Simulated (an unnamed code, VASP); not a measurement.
## InP in VASP and in the unnamed code

```
CELL_PARAMETERS angstrom
0.00000 2.93933 2.93933
2.93933 0.00000 2.93933
2.93933 2.93933 0.00000
ATOMIC_POSITIONS crystal
In 0.00000 0.00000 0.00000
P 0.75000 0.75000 0.75000
```

Alike in both runs: functional PBEsol; k mesh 14 × 14 × 14; occupations fermi-dirac, width 0.1 eV; no spin polarisation.

The unnamed code relaxed the structure, and its values are those at the end. VASP's run is a single point on that final structure, the one shown.

```csv
,VASP,unnamed code
version,VASP 6.6.1,unnamed code
potentials or method,"VASP PAW PBE potentials, release 64 (In_d, P)","PAW with the unnamed code's default frozen-core files, scalar-relativistic"
plane-wave cutoff (eV),520,420
valence electrons in the cell,18,18
```

|  | VASP | unnamed code | unnamed code less VASP |
| --- | --- | --- | --- |
| pressure (GPa) | 0.0 | 0.0 | +0.02 |

VASP's potentials were made for PBE, not for PBEsol. With one functional, cell and mesh, what is left measures potentials, basis and numerics.

Cost of the runs:

- unnamed code: 29 s of wall time on 1 thread of an Arm Neoverse V1, started by `dft run input.yaml --threads 1 --pin off --max-ram 2560MiB --backend cpu --events-out ev --progress --plain --runs-dir out`.

Each time is that of a single run on a shared host, so it is rough. The unnamed code's time covers its whole relaxation, of 4 steps. The unnamed code was a development build. These times show the scale of the cost.
